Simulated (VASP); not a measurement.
# CdTe6 (I4/mmm) in VASP: single point with PBE

Aim: the single point of CdTe6 with PBE.

Everything below comes from runs of VASP 6.6.1. Logs are shortened: lines on timing, memory, paths and dates and some standing lists are left out, and cuts for length are marked.

## 1. The cell of the first run

Symmetry: I4/mmm, No. 139, tetragonal system. The conventional cell has a = 8.543 Å, b = 8.543 Å, c = 8.617 Å, α = 90.00°, β = 90.00°, γ = 90.00°. Cd (site symmetry 4/mmm) has 6 Te at 2.93 to 2.96 Å within 3.9 Å. Within 3.5 Å of Te (site symmetry m2m) lie 1 Te at 2.69 Å and 1 Cd at 2.93 Å. Within 3.5 Å of Te (site symmetry 4mm) lie 1 Te at 2.69 Å and 1 Cd at 2.96 Å.

The cell was generated, and may not be a known phase.

## 2. Single point, PBE

Input file INCAR:

```
PREC = Accurate
ENCUT = 500
EDIFF = 1E-6
ISMEAR = 0
SIGMA = 0.2
LREAL = F
LASPH = T
NELM = 120
ALGO = Normal
ISIF = 2
LWAVE = F
LCHARG = F
GGA = PE
NBANDS = 33
GGA_COMPAT = F
```

Input file KPOINTS:

```
Automatic mesh
0
Gamma
  3 3 3
```

Input file POSCAR:

```
CdTe6
1.0
   -4.2714171308      4.2714171308      4.3084180260
    4.2714171308     -4.2714171308      4.3084180260
    4.2714171308      4.2714171308     -4.3084180260
Cd Te
1 6
Direct
    0.0000000000      0.0000000000      0.0000000000
    0.0000000000      0.6572624332      0.6572624332
    0.0000000000      0.3427375668      0.3427375668
    0.6561278427      0.6561278427      0.0000000000
    0.3438721573      0.3438721573      0.0000000000
    0.6572624332      0.0000000000      0.6572624332
    0.3427375668      0.0000000000      0.3427375668
```

Potentials or basis: VASP PAW PBE potentials, release 64 (Cd, Te).

Started as:

```bash
$ cat potpaw_PBE.64/Cd/POTCAR potpaw_PBE.64/Te/POTCAR > POTCAR
$ mpirun -np 1 vasp_std > vasp.out
```

OUTCAR:

```text
PREC = Accurate
   ENCUT = 500
   EDIFF = 1E-6
   ISMEAR = 0
   LREAL = F
   LASPH = T
   NELM = 120
   ISIF = 2
   GGA = PE

 ion  position               nearest neighbor table
   1  0.000  0.000  0.000-   2 2.93   3 2.93   6 2.93   7 2.93   4 2.96   5 2.96
   2  0.000  0.657  0.657-   3 2.69   1 2.93
   3  0.000  0.343  0.343-   2 2.69   1 2.93
   4  0.656  0.656  0.000-   5 2.69   1 2.96
   5  0.344  0.344  0.000-   4 2.69   1 2.96
   6  0.657  0.000  0.657-   7 2.69   1 2.93
   7  0.343  0.000  0.343-   6 2.69   1 2.93

  LATTYP: Found a body centered tetragonal cell.
 ALAT       =     8.5428342616
 C/A-ratio  =     1.0086624401

  Lattice vectors:

 A1 = (  -4.2714171308,   4.2714171308,   4.3084180260)
 A2 = (   4.2714171308,  -4.2714171308,   4.3084180260)
 A3 = (   4.2714171308,   4.2714171308,  -4.3084180260)

Analysis of symmetry for initial positions (statically):
=====================================================================
 Subroutine PRICEL returns:
 Original cell was already a primitive cell.

 Routine SETGRP: Setting up the symmetry group for a
 body centered tetragonal supercell.

 Subroutine GETGRP returns: Found 16 space group operations
 (whereof 16 operations were pure point group operations)
 out of a pool of 16 trial point group operations.

The static configuration has the point symmetry D_4h.

Analysis of symmetry for dynamics (positions and initial velocities):
=====================================================================
 Subroutine PRICEL returns:
 Original cell was already a primitive cell.

 Routine SETGRP: Setting up the symmetry group for a
 body centered tetragonal supercell.

 Subroutine GETGRP returns: Found 16 space group operations
 (whereof 16 operations were pure point group operations)
 out of a pool of 16 trial point group operations.

The dynamic configuration has the point symmetry D_4h.

 Subroutine INISYM returns: Found 16 space group operations
 (whereof 16 operations are pure point group operations),
 and found     1 'primitive' translations

----------------------------------------------------------------------------------------

                                     Primitive cell

  volume of cell :     314.4284

  direct lattice vectors                    reciprocal lattice vectors
    -4.271417131  4.271417131  4.308418026     0.000000000  0.117057170  0.116051877
     4.271417131 -4.271417131  4.308418026     0.117057170  0.000000000  0.116051877
     4.271417131  4.271417131 -4.308418026     0.117057170  0.117057170  0.000000000

  length of vectors
     7.419735474  7.419735474  7.419735474     0.164834521  0.164834521  0.165543837

  position of ions in fractional coordinates (direct lattice)
     0.000000000  0.000000000  0.000000000
     0.000000000  0.657262433  0.657262433
     0.000000000  0.342737567  0.342737567
     0.656127843  0.656127843  0.000000000
     0.343872157  0.343872157  0.000000000
     0.657262433  0.000000000  0.657262433
     0.342737567  0.000000000  0.342737567

  ion indices of the primitive-cell ions
   primitive index   ion index
                 1           1
                 2           2
                 3           3
                 4           4
                 5           5
                 6           6
                 7           7

----------------------------------------------------------------------------------------

 KPOINTS: Automatic mesh

Automatic generation of k-mesh.
 Grid dimensions read from file:
 generate k-points for:    3    3    3

 Generating k-lattice:

  Cartesian coordinates                     Fractional coordinates (reciprocal lattice)
     0.000000000  0.039019057  0.038683959     0.333333333 -0.000000000  0.000000000
     0.039019057  0.000000000  0.038683959    -0.000000000  0.333333333  0.000000000
     0.039019057  0.039019057  0.000000000     0.000000000  0.000000000  0.333333333

  Length of vectors
     0.054944840  0.054944840  0.055181279

  Shift w.r.t. Gamma in fractional coordinates (k-lattice)
     0.000000000  0.000000000  0.000000000

 Subroutine IBZKPT returns following result:
 ===========================================

 Found      6 irreducible k-points:

 Following reciprocal coordinates:
            Coordinates               Weight
  0.000000  0.000000  0.000000      1.000000
  0.333333  0.000000 -0.000000      8.000000
  0.333333  0.333333 -0.000000      8.000000
 -0.333333  0.333333  0.000000      4.000000
 -0.333333  0.333333  0.333333      4.000000
 -0.333333 -0.333333  0.333333      2.000000
   k-points           NKPTS =      6   k-points in BZ     NKDIM =      6   number of bands    NBANDS=     33
   number of dos      NEDOS =    301   number of ions     NIONS =      7
   total plane-waves  NPLWV = 157464
   dimension x,y,z NGX =    54 NGY =   54 NGZ =   54
   dimension x,y,z NGXF=   108 NGYF=  108 NGZF=  108
   ions per type =               1   6
   NGX,Y,Z   is equivalent  to a cutoff of  12.10, 12.10, 12.10 a.u.
   NGXF,Y,Z  is equivalent  to a cutoff of  24.20, 24.20, 24.20 a.u.
 SYSTEM =  unknown system
   PREC   = accura    normal or accurate (medium, high low for compatibility)
   ISTART =      0    job   : 0-new  1-cont  2-samecut
   ICHARG =      2    charge: 1-file 2-atom 10-const
   ISPIN  =      1    spin polarized calculation?
   LNONCOLLINEAR =      F non collinear calculations
   LSORBIT =      F    spin-orbit coupling
   LASPH  =      T    aspherical Exc in radial PAW
   ENCUT  =  500.0 eV  36.75 Ry    6.06 a.u.  13.53 13.53 13.53*2*pi/ulx,y,z
   NELM   =    120;   NELMIN=  2; NELMDL= -5     # of ELM steps
   EDIFF  = 0.1E-05   stopping-criterion for ELM
   LREAL  =      F    real-space projection
   EDIFFG = 0.1E-04   stopping-criterion for IOM
   NSW    =      0    number of steps for IOM
   IBRION =     -1    ionic relax: 0-MD 1-quasi-New 2-CG
   NFREE  =      0    steps in history (QN), initial steepest desc. (CG)
   ISIF   =      2    stress and relaxation
   ISYM   =      2    0-nonsym 1-usesym 2-fastsym
   POTIM  = 0.5000    time-step for ionic-motion
   TEBEG  =    0.0;   TEEND  =   0.0 temperature during run
   PSTRESS=    0.0 pullay stress
   NELECT =      48.0000    total number of electrons
   NUPDOWN=      -1.0000    fix difference up-down
   EMIN   =  10.00;   EMAX   =-10.00  energy-range for DOS
   EFERMI =   0.00;   METHOD = LEGACY
   ISMEAR =     0;   SIGMA  =   0.20  broadening in eV -4-tet -1-fermi 0-gaus
   EFERMI_NEDOS =   21; number of points for ismear=-14 and -15
   IALGO  =     38    algorithm
   IMIX   =      4    mixing-type and parameters
     AMIX     =   0.40;   BMIX     =  1.00
     AMIX_MAG =   1.60;   BMIX_MAG =  1.00
  volume/ion in A,a.u.               =      44.92       303.12
  Fermi-wavevector in a.u.,A,eV,Ry     =   0.874946  1.653408 10.415678  0.765531
  Thomas-Fermi vector in A             =   1.994548
   LORBIT       =      0    0 simple, 1 ext, 2 COOP (PROOUT), +10 PAW based schemes
   GGA     = PE    functional components
   LHFCALC =     F    Hartree Fock is set to
   AEXX    =    0.0000 exact exchange contribution
   IVDW    =     0    specifies the selected vdW correction
   LEPSILON=     F    determine dielectric tensor
   LRPA    =     F    only Hartree local field effects (RPA)
 non-spin polarized calculation
 Gauss-broadening in eV      SIGMA  =   0.20
  energy-cutoff  :      500.00
  volume of cell :      314.43
 maximum number of plane-waves:      8011
 NGX is ok and might be reduce to    54

 number of electron      47.9999998 magnetization

 Free energy of the ion-electron system (eV)
  ---------------------------------------------------
  ext. energy  EPLUGINS =         0.00000000
  ---------------------------------------------------
  free energy    TOTEN  =       -15.76313559 eV

  energy without entropy =      -15.55988403  energy(sigma->0) =      -15.66150981

 E-fermi :   2.0674     XC(G=0):  -7.7014

 val. band max:        1.9213364088   @ k =   0.3333   0.3333  -0.0000
 cond. band min:       2.1806211719   @ k =  -0.3333   0.3333   0.0000
 fundamental gap:      0.2592847630
 Fermi energy:         2.0673761852

 k-point     1 :       0.0000    0.0000    0.0000
  band No.  band energies     occupation
      1      -9.9216      2.00000
      2      -9.4476      2.00000
      3      -9.4238      2.00000
      4      -7.3798      2.00000
      5      -7.3798      2.00000
      6      -7.3567      2.00000
[... 25 lines left out ...]
     32       8.2298      0.00000
     33       8.2606      0.00000

 k-point     2 :       0.3333    0.0000   -0.0000
  band No.  band energies     occupation
      1      -9.7591      2.00000
      2      -9.5135      2.00000
      3      -9.4448      2.00000
      4      -7.7832      2.00000
      5      -7.6253      2.00000
      6      -7.3862      2.00000
[... 25 lines left out ...]
     32       7.8123      0.00000
     33       8.0280      0.00000

 k-point     3 :       0.3333    0.3333   -0.0000
  band No.  band energies     occupation
      1      -9.5720      2.00000
      2      -9.5667      2.00000
      3      -9.5300      2.00000
      4      -7.8900      2.00000
      5      -7.6588      2.00000
      6      -7.6217      2.00000
[... 25 lines left out ...]
     32       7.8612      0.00000
     33       7.8785      0.00000

 k-point     4 :      -0.3333    0.3333    0.0000
  band No.  band energies     occupation
      1      -9.7518      2.00000
      2      -9.4956      2.00000
      3      -9.4639      2.00000
      4      -7.8088      2.00000
      5      -7.6560      2.00000
      6      -7.3634      2.00000
[... 25 lines left out ...]
     32       7.8268      0.00000
     33       8.0019      0.00000

 k-point     5 :      -0.3333    0.3333    0.3333
  band No.  band energies     occupation
      1      -9.6720      2.00000
      2      -9.5565      2.00000
      3      -9.5332      2.00000
      4      -7.7275      2.00000
      5      -7.3937      2.00000
      6      -7.3713      2.00000
[... 25 lines left out ...]
     32       7.6805      0.00000
     33       7.8010      0.00000

 k-point     6 :      -0.3333   -0.3333    0.3333
  band No.  band energies     occupation
      1      -9.6928      2.00000
      2      -9.5495      2.00000
      3      -9.5246      2.00000
      4      -7.6729      2.00000
      5      -7.3938      2.00000
      6      -7.3938      2.00000
[... 25 lines left out ...]
     32       7.6759      0.00000
     33       7.7754      0.00000

------------------------ aborting loop because EDIFF is reached ----------------------------------------

  FORCE on cell =-STRESS in cart. coord.  units (eV):
  Direction    XX          YY          ZZ          XY          YZ          ZX
  --------------------------------------------------------------------------------------
  -------------------------------------------------------------------------------------
  Total        0.2790828      0.2790828     -0.3427908      0.0000000      0.0000000      0.0000000
  in kB        1.4220727      1.4220727     -1.7466985      0.0000000      0.0000000      0.0000000
  external PRESSURE =       0.3658156 kB  Pullay stress =       0.0000000 kB

 VOLUME and BASIS-vectors are now :
 -----------------------------------------------------------------------------
  energy-cutoff  :      500.00
  volume of cell :      314.43
      direct lattice vectors                 reciprocal lattice vectors
    -4.271417131  4.271417131  4.308418026     0.000000000  0.117057170  0.116051877
     4.271417131 -4.271417131  4.308418026     0.117057170  0.000000000  0.116051877
     4.271417131  4.271417131 -4.308418026     0.117057170  0.117057170  0.000000000

 POSITION                                       TOTAL-FORCE (eV/Angst)
 -----------------------------------------------------------------------------------
      0.00000      0.00000      0.00000         0.000000     -0.000000      0.000000
      5.61488      0.00000      0.00000         0.018191     -0.000000      0.000000
      2.92795      0.00000      0.00000        -0.018191      0.000000      0.000000
      0.00000      0.00000      5.65375         0.000000      0.000000     -0.010574
      0.00000      0.00000      2.96309        -0.000000     -0.000000      0.010574
      0.00000      5.61488      0.00000        -0.000000      0.018191      0.000000
      0.00000      2.92795      0.00000         0.000000     -0.018191      0.000000
 -----------------------------------------------------------------------------------
    total drift:                                0.000000      0.000000     -0.000000

  FREE ENERGIE OF THE ION-ELECTRON SYSTEM (eV)
  ---------------------------------------------------
  free  energy   TOTEN  =       -15.7631355914 eV

  energy  without entropy=      -15.5598840305  energy(sigma->0) =      -15.66150981
```

Run time: 3 min. Hardware: 1 thread of Intel Xeon (Emerald Rapids), shared host; peak memory 0.41 GiB.

What came out:

```yaml
Free_energy: -15.7631 eV
Pressure: 0.0 GPa
Largest_force: 0.018 eV/Å
Band_gap_on_the_k_mesh: zero (bands 24 and 25 overlap by 0.68 eV)
```

Forces on the atoms (eV/Å):
```
Cd   0.000  0.000  0.000
Te   0.018  0.000  0.000
Te  -0.018  0.000  0.000
Te   0.000  0.000 -0.011
Te   0.000  0.000  0.011
Te   0.000  0.018  0.000
Te   0.000 -0.018  0.000
```

Stress tensor (GPa, compression positive):
```
 0.14  0.00  0.00
 0.00  0.14  0.00
 0.00  0.00 -0.17
```

Caveat: semilocal functionals underestimate gaps, and a narrow one can read as zero; spin-orbit coupling is left out, which moves the levels of the heavy elements.

The gap in the log of VASP goes by the Fermi energy; the results here count the filled bands.